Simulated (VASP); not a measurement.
# K2TaH6 (I4/mmm) in VASP: notebook

K2TaH6 is run at these levels: PBE; tasks: single point.

All numbers are computed with VASP 6.6.1; they aren't measurements. Logs are shortened: lines on timing, memory, paths and dates and some standing lists are left out, and cuts for length are marked.

## (1) The cell of the first run

The structure is tetragonal, space group I4/mmm (No. 139). The conventional cell has a = 6.133 Å, b = 6.133 Å, c = 8.662 Å, α = 90.00°, β = 90.00°, γ = 90.00°. K (site symmetry -4m2) has 12 H at 3.08 Å and 4 Ta at 3.75 Å within 4.1 Å. Within 2.5 Å of Ta (site symmetry 4/mmm) lie 6 H at 1.89 Å. H (site symmetry m2m) has 1 Ta at 1.89 Å within 2.5 Å. Within 2.5 Å of H (site symmetry 4mm) lie 1 Ta at 1.89 Å.

## (2) Single point, PBE

Contents of INCAR:

```
SYSTEM = K2TaH6
ALGO = Normal ; EDIFF = 1E-6
ENCUT = 520 ; GGA = PE
ISIF = 2 ; ISMEAR = 0
LASPH = .TRUE. ; LCHARG = .FALSE.
LREAL = .FALSE. ; LWAVE = .FALSE.
NBANDS = 28 ; NELM = 100
PREC = Accurate ; SIGMA = 0.1
```

Contents of KPOINTS:

```
k-points
0
G
  10 10 10
  0 0 0
```

Contents of POSCAR:

```
K2TaH6
1.0
   -3.0665309175      3.0665309175      4.3310996638
    3.0665309175     -3.0665309175      4.3310996638
    3.0665309175      3.0665309175     -4.3310996638
K Ta H
2 1 6
Direct
    0.7500000000      0.2500000000      0.5000000000
    0.2500000000      0.7500000000      0.5000000000
    0.0000000000      0.0000000000      0.0000000000
    0.7826039757      0.7826039757      0.5652079513
    0.7826039757      0.2173960243      0.0000000000
    0.2173960243      0.2173960243      0.4347920487
    0.2173960243      0.7826039757      0.0000000000
    0.7823195087      0.7823195087      0.0000000000
    0.2176804913      0.2176804913      0.0000000000
```

Potentials or basis: VASP PAW PBE potentials, release 64 (K_sv, Ta_pv, H).

The run is started by

```console
$ cat potpaw_PBE.64/K_sv/POTCAR potpaw_PBE.64/Ta_pv/POTCAR potpaw_PBE.64/H/POTCAR > POTCAR
$ mpirun -np 1 vasp_std > vasp.out
```

OUTCAR:

```text
SYSTEM = K2TaH6
   EDIFF = 1E-6
   ENCUT = 520
   GGA = PE
   ISIF = 2
   ISMEAR = 0
   LASPH = .TRUE.
   LREAL = .FALSE.
   NELM = 100
   PREC = Accurate

 ion  position               nearest neighbor table
   1  0.750  0.250  0.500-
   2  0.250  0.750  0.500-
   3  0.000  0.000  0.000-   5 1.89   7 1.89   6 1.89   4 1.89   8 1.89   9 1.89
   4  0.783  0.783  0.565-   3 1.89
   5  0.783  0.217  0.000-   3 1.89
   6  0.217  0.217  0.435-   3 1.89
   7  0.217  0.783  0.000-   3 1.89
   8  0.782  0.782  0.000-   3 1.89
   9  0.218  0.218  0.000-   3 1.89

  LATTYP: Found a body centered tetragonal cell.
 ALAT       =     6.1330618350
 C/A-ratio  =     1.4123776281

  Lattice vectors:

 A1 = (  -3.0665309175,   3.0665309175,   4.3310996638)
 A2 = (   3.0665309175,  -3.0665309175,   4.3310996638)
 A3 = (   3.0665309175,   3.0665309175,  -4.3310996638)

Analysis of symmetry for initial positions (statically):
=====================================================================
 Subroutine PRICEL returns:
 Original cell was already a primitive cell.

 Routine SETGRP: Setting up the symmetry group for a
 body centered tetragonal supercell.

 Subroutine GETGRP returns: Found 16 space group operations
 (whereof 16 operations were pure point group operations)
 out of a pool of 16 trial point group operations.

The static configuration has the point symmetry D_4h.

Analysis of symmetry for dynamics (positions and initial velocities):
=====================================================================
 Subroutine PRICEL returns:
 Original cell was already a primitive cell.

 Routine SETGRP: Setting up the symmetry group for a
 body centered tetragonal supercell.

 Subroutine GETGRP returns: Found 16 space group operations
 (whereof 16 operations were pure point group operations)
 out of a pool of 16 trial point group operations.

The dynamic configuration has the point symmetry D_4h.

 Subroutine INISYM returns: Found 16 space group operations
 (whereof 16 operations are pure point group operations),
 and found     1 'primitive' translations

----------------------------------------------------------------------------------------
[... 110 lines left out ...]
   NSW    =      0    number of steps for IOM
   IBRION =     -1    ionic relax: 0-MD 1-quasi-New 2-CG
   NFREE  =      0    steps in history (QN), initial steepest desc. (CG)
   ISIF   =      2    stress and relaxation
   ISYM   =      2    0-nonsym 1-usesym 2-fastsym
   POTIM  = 0.5000    time-step for ionic-motion
   TEBEG  =    0.0;   TEEND  =   0.0 temperature during run
   PSTRESS=    0.0 pullay stress
   NELECT =      35.0000    total number of electrons
   NUPDOWN=      -1.0000    fix difference up-down
   EMIN   =  10.00;   EMAX   =-10.00  energy-range for DOS
   EFERMI =   0.00;   METHOD = LEGACY
   ISMEAR =     0;   SIGMA  =   0.10  broadening in eV -4-tet -1-fermi 0-gaus
   EFERMI_NEDOS =   21; number of points for ismear=-14 and -15
   IALGO  =     38    algorithm
   IMIX   =      4    mixing-type and parameters
     AMIX     =   0.40;   BMIX     =  1.00
     AMIX_MAG =   1.60;   BMIX_MAG =  1.00
  volume/ion in A,a.u.               =      18.10       122.15
  Fermi-wavevector in a.u.,A,eV,Ry     =   0.980498  1.852872 13.080310  0.961376
  Thomas-Fermi vector in A             =   2.111432
   LORBIT       =      0    0 simple, 1 ext, 2 COOP (PROOUT), +10 PAW based schemes
   GGA     = PE    functional components
   LHFCALC =     F    Hartree Fock is set to
   AEXX    =    0.0000 exact exchange contribution
   IVDW    =     0    specifies the selected vdW correction
   LEPSILON=     F    determine dielectric tensor
   LRPA    =     F    only Hartree local field effects (RPA)
 non-spin polarized calculation
 Gauss-broadening in eV      SIGMA  =   0.10
  energy-cutoff  :      520.00
  volume of cell :      162.91
 maximum number of plane-waves:      4421
 NGX is ok and might be reduce to    48

 number of electron      35.0000002 magnetization

 Free energy of the ion-electron system (eV)
  ---------------------------------------------------
  ext. energy  EPLUGINS =         0.00000000
  ---------------------------------------------------
  free energy    TOTEN  =       -32.86003251 eV

  energy without entropy =      -32.80363124  energy(sigma->0) =      -32.83183187

 E-fermi :  -0.5550     XC(G=0):  -7.2468

 val. band max:       -0.5556566337   @ k =   0.4000   0.3000   0.0000
 cond. band min:      -0.5547453085   @ k =   0.5000   0.5000   0.3000
 fundamental gap:      0.0009113252
 Fermi energy:        -0.5549615963

 k-point     1 :       0.0000    0.0000    0.0000
  band No.  band energies     occupation
      1     -35.9880      2.00000
      2     -35.9874      2.00000
      3     -35.9874      2.00000
      4     -30.7990      2.00000
      5     -30.7870      2.00000
      6     -14.3210      2.00000
[... 733 lines left out ...]
     27       5.5185      0.00000
     28       6.1359      0.00000

 [... further k-points ...]

------------------------ aborting loop because EDIFF is reached ----------------------------------------

  FORCE on cell =-STRESS in cart. coord.  units (eV):
  Direction    XX          YY          ZZ          XY          YZ          ZX
  --------------------------------------------------------------------------------------
  -------------------------------------------------------------------------------------
  Total       -0.0555485     -0.0555485     -0.0429362      0.0000000      0.0000000      0.0000000
  in kB       -0.5462986     -0.5462986     -0.4222612      0.0000000      0.0000000      0.0000000
  external PRESSURE =      -0.5049528 kB  Pullay stress =       0.0000000 kB

 VOLUME and BASIS-vectors are now :
 -----------------------------------------------------------------------------
  energy-cutoff  :      520.00
  volume of cell :      162.91
      direct lattice vectors                 reciprocal lattice vectors
    -3.066530918  3.066530918  4.331099664     0.000000000  0.163050696  0.115444122
     3.066530918 -3.066530918  4.331099664     0.163050696  0.000000000  0.115444122
     3.066530918  3.066530918 -4.331099664     0.163050696  0.163050696  0.000000000

 POSITION                                       TOTAL-FORCE (eV/Angst)
 -----------------------------------------------------------------------------------
     -0.00000      3.06653      2.16555         0.000000     -0.000000     -0.000000
      3.06653     -0.00000      2.16555         0.000000     -0.000000     -0.000000
      0.00000      0.00000      0.00000         0.000000     -0.000000     -0.000000
      1.73323      1.73323      4.33110        -0.000708     -0.000708     -0.000000
     -1.73323      1.73323      4.33110         0.000708     -0.000708     -0.000000
      1.33330      1.33330     -0.00000         0.000708      0.000708      0.000000
      1.73323     -1.73323      4.33110        -0.000708      0.000708     -0.000000
      0.00000      0.00000      6.77661         0.000000     -0.000000     -0.000379
      0.00000      0.00000      1.88559         0.000000     -0.000000      0.000379
 -----------------------------------------------------------------------------------
    total drift:                                0.000000     -0.000000      0.000000

  FREE ENERGIE OF THE ION-ELECTRON SYSTEM (eV)
  ---------------------------------------------------
  free  energy   TOTEN  =       -32.8600325096 eV

  energy  without entropy=      -32.8036312351  energy(sigma->0) =      -32.83183187
```

OSZICAR:

```text
N       E                     dE             d eps       ncg     rms          rms(c)
DAV:   1     0.221502865837E+03    0.22150E+03   -0.15900E+04  5888   0.106E+03
DAV:   2    -0.216523207814E+02   -0.24316E+03   -0.23752E+03  6420   0.309E+02
DAV:   3    -0.359805321562E+02   -0.14328E+02   -0.14178E+02  8992   0.621E+01
DAV:   4    -0.365321784803E+02   -0.55165E+00   -0.54846E+00  8816   0.970E+00
DAV:   5    -0.365566115774E+02   -0.24433E-01   -0.24429E-01  8276   0.147E+00    0.146E+01
DAV:   6    -0.334460300850E+02    0.31106E+01   -0.53825E+00  6688   0.962E+00    0.563E+00
DAV:   7    -0.328881246304E+02    0.55791E+00   -0.12394E+00  7156   0.432E+00    0.201E+00
DAV:   8    -0.328490638621E+02    0.39061E-01   -0.22649E-01  8208   0.180E+00    0.676E-01
DAV:   9    -0.328586391995E+02   -0.95753E-02   -0.44166E-02  8156   0.734E-01    0.245E-01
DAV:  10    -0.328596648426E+02   -0.10256E-02   -0.23469E-03  6820   0.222E-01    0.960E-02
DAV:  11    -0.328599681158E+02   -0.30327E-03   -0.40351E-04  7368   0.812E-02    0.254E-02
DAV:  12    -0.328600199842E+02   -0.51868E-04   -0.78562E-05  7264   0.433E-02    0.989E-03
DAV:  13    -0.328600326051E+02   -0.12621E-04   -0.18664E-05  5620   0.198E-02    0.648E-03
DAV:  14    -0.328600325096E+02    0.95440E-07   -0.24010E-06  6656   0.845E-03
   1 F= -.32860033E+02 E0= -.32831832E+02  d E =-.564013E-01
```

stdout:

```text
POSCAR found type information on POSCAR K TaH
 POSCAR found :  3 types and       9 ions
 scaLAPACK will be used
 LDA part: xc-table for (Slater+PW92), standard interpolation
 POSCAR, INCAR and KPOINTS ok, starting setup
 FFT: planning ... GRIDC
 FFT: planning ... GRID_SOFT
 FFT: planning ... GRID
 WAVECAR not read
 entering main loop
```

Wall time 12 min (1 thread of Intel Xeon 6975P-C (Granite Rapids), shared host); peak memory 0.62 GiB.

Results:

```
Free energy            : -32.8600 eV
Pressure               : -0.1 GPa
Band gap on the k mesh : zero (an odd number of electrons rules out a gap without spin polarisation)
```

Levels at points of the mesh, in eV from the Fermi level:
| k point | band 14 | band 15 | band 16 | band 17 | band 18 | band 19 | band 20 | band 21 |
| --- | --- | --- | --- | --- | --- | --- | --- | --- |
| (0.00, 0.00, 0.00) | -3.75 | -2.17 | -2.17 | -2.16 | 0.10 | 0.10 | 0.10 | 3.62 |
| (0.50, 0.00, 0.00) | -3.79 | -2.93 | -1.97 | -1.97 | 0.00 | 0.16 | 0.16 | 4.47 |
| (0.50, 0.50, 0.00) | -3.65 | -2.69 | -2.15 | -2.15 | -0.18 | 0.24 | 0.24 | 3.04 |
| (0.50, 0.50, 0.50) | -3.65 | -2.69 | -2.16 | -2.16 | -0.18 | 0.24 | 0.24 | 3.04 |

Caveat: spin-orbit coupling is left out, which moves the levels of the heavy elements; an odd number of electrons without spin polarisation forces a metal; a magnetic or distorted state may lie lower.

## (3) Single point, PBE

Contents of INCAR:

```
SYSTEM = K2TaH6
PREC     = Accurate       ! precision mode
ENCUT    = 520            ! plane-wave cutoff, eV
EDIFF    = 1E-7           ! SCF threshold, eV
ISMEAR   = 0              ! smearing method
SIGMA    = 0.1            ! smearing width, eV
LREAL    = .False.        ! projectors in reciprocal space
LASPH    = .True.         ! aspherical terms in the spheres
NELM     = 100            ! most SCF steps
ALGO     = Normal         ! electronic algorithm
ISIF     = 2              ! what is computed and relaxed
LWAVE    = .False.        ! write WAVECAR
LCHARG   = .True.         ! write CHGCAR
GGA      = PE             ! functional
LELF     = .True.         ! ELF
LVHAR    = .True.       
NBANDS   = 28             ! bands
```

Contents of KPOINTS:

```
Automatic mesh
0
Gamma
  10 10 10
  0 0 0
```

POSCAR is that of step 2.

Potentials or basis: VASP PAW PBE potentials, release 64 (K_sv, Ta_pv, H).

The run is started by

```console
$ cat potpaw_PBE.64/K_sv/POTCAR potpaw_PBE.64/Ta_pv/POTCAR potpaw_PBE.64/H/POTCAR > POTCAR
$ mpirun -np 1 vasp_std > vasp.out
```

OUTCAR:

```text
SYSTEM = K2TaH6
   PREC = Accurate
   ENCUT = 520
   EDIFF = 1E-7
   ISMEAR = 0
   LREAL = .False.
   LASPH = .True.
   NELM = 100
   ISIF = 2
   GGA = PE

 ion  position               nearest neighbor table
   1  0.750  0.250  0.500-
   2  0.250  0.750  0.500-
   3  0.000  0.000  0.000-   5 1.89   7 1.89   6 1.89   4 1.89   8 1.89   9 1.89
   4  0.783  0.783  0.565-   3 1.89
   5  0.783  0.217  0.000-   3 1.89
   6  0.217  0.217  0.435-   3 1.89
   7  0.217  0.783  0.000-   3 1.89
   8  0.782  0.782  0.000-   3 1.89
   9  0.218  0.218  0.000-   3 1.89

[... 958 lines left out ...]
  Total       -0.0544470     -0.0544470     -0.0418759      0.0000000      0.0000000     -0.0000000
  in kB       -0.5354657     -0.5354657     -0.4118341      0.0000000      0.0000000     -0.0000000
  external PRESSURE =      -0.4942552 kB  Pullay stress =       0.0000000 kB

 VOLUME and BASIS-vectors are now :
 -----------------------------------------------------------------------------
  energy-cutoff  :      520.00
  volume of cell :      162.91
      direct lattice vectors                 reciprocal lattice vectors
    -3.066530918  3.066530918  4.331099664     0.000000000  0.163050696  0.115444122
     3.066530918 -3.066530918  4.331099664     0.163050696  0.000000000  0.115444122
     3.066530918  3.066530918 -4.331099664     0.163050696  0.163050696  0.000000000

 POSITION                                       TOTAL-FORCE (eV/Angst)
 -----------------------------------------------------------------------------------
     -0.00000      3.06653      2.16555         0.000000     -0.000000      0.000000
      3.06653     -0.00000      2.16555         0.000000     -0.000000      0.000000
      0.00000      0.00000      0.00000         0.000000     -0.000000      0.000000
      1.73323      1.73323      4.33110        -0.000728     -0.000728      0.000000
     -1.73323      1.73323      4.33110         0.000728     -0.000728      0.000000
      1.33330      1.33330     -0.00000         0.000728      0.000728     -0.000000
      1.73323     -1.73323      4.33110        -0.000728      0.000728      0.000000
      0.00000      0.00000      6.77661        -0.000000     -0.000000     -0.000405
      0.00000      0.00000      1.88559        -0.000000     -0.000000      0.000405
 -----------------------------------------------------------------------------------
    total drift:                                0.000000     -0.000000      0.000000

  FREE ENERGIE OF THE ION-ELECTRON SYSTEM (eV)
  ---------------------------------------------------
  free  energy   TOTEN  =       -32.8600324819 eV

  energy  without entropy=      -32.8036328618  energy(sigma->0) =      -32.83183267
```

OSZICAR:

```text
N       E                     dE             d eps       ncg     rms          rms(c)
DAV:   1     0.221502865837E+03    0.22150E+03   -0.15900E+04  5888   0.106E+03
DAV:   2    -0.216523207814E+02   -0.24316E+03   -0.23752E+03  6420   0.309E+02
DAV:   3    -0.359805321562E+02   -0.14328E+02   -0.14178E+02  8992   0.621E+01
DAV:   4    -0.365321784803E+02   -0.55165E+00   -0.54846E+00  8816   0.970E+00
DAV:   5    -0.365566115774E+02   -0.24433E-01   -0.24429E-01  8276   0.147E+00    0.146E+01
DAV:   6    -0.334460300850E+02    0.31106E+01   -0.53825E+00  6688   0.962E+00    0.563E+00
DAV:   7    -0.328881246304E+02    0.55791E+00   -0.12394E+00  7156   0.432E+00    0.201E+00
DAV:   8    -0.328490638621E+02    0.39061E-01   -0.22649E-01  8208   0.180E+00    0.676E-01
DAV:   9    -0.328586391995E+02   -0.95753E-02   -0.44166E-02  8156   0.734E-01    0.245E-01
DAV:  10    -0.328596648426E+02   -0.10256E-02   -0.23469E-03  6820   0.222E-01    0.960E-02
DAV:  11    -0.328599681158E+02   -0.30327E-03   -0.40351E-04  7368   0.812E-02    0.254E-02
DAV:  12    -0.328600199842E+02   -0.51868E-04   -0.78562E-05  7264   0.433E-02    0.989E-03
DAV:  13    -0.328600326116E+02   -0.12627E-04   -0.18729E-05  6484   0.198E-02    0.647E-03
DAV:  14    -0.328600325062E+02    0.10540E-06   -0.24010E-06  7648   0.819E-03    0.165E-03
DAV:  15    -0.328600324819E+02    0.24274E-07   -0.41647E-07  5664   0.308E-03
   1 F= -.32860032E+02 E0= -.32831833E+02  d E =-.563996E-01
```

Wall time 13 min (1 thread of Intel Xeon 6975P-C (Granite Rapids), shared host); peak memory 0.62 GiB.

What came out:

| Quantity | Value |
| --- | --- |
| Free energy | -32.8600 eV |
| Pressure | 0.0 GPa |
| Band gap on the k mesh | zero (an odd number of electrons rules out a gap without spin polarisation) |

Levels at points of the mesh, in eV from the Fermi level:
```
           k point  band 14  band 15  band 16  band 17  band 18  band 19  band 20  band 21
(0.00, 0.00, 0.00)    -3.75    -2.17    -2.17    -2.16     0.10     0.10     0.10     3.62
(0.50, 0.00, 0.00)    -3.79    -2.93    -1.97    -1.97     0.00     0.16     0.16     4.47
(0.50, 0.50, 0.00)    -3.65    -2.69    -2.15    -2.15    -0.18     0.24     0.24     3.04
(0.50, 0.50, 0.50)    -3.65    -2.69    -2.16    -2.16    -0.18     0.24     0.24     3.04
```

Caveat: spin-orbit coupling is left out, which moves the levels of the heavy elements; an odd number of electrons without spin polarisation forces a metal; a magnetic or distorted state may lie lower.

(Continued in part 2 of 2.)

The gap in the log of VASP goes by the Fermi energy; the results here count the filled bands.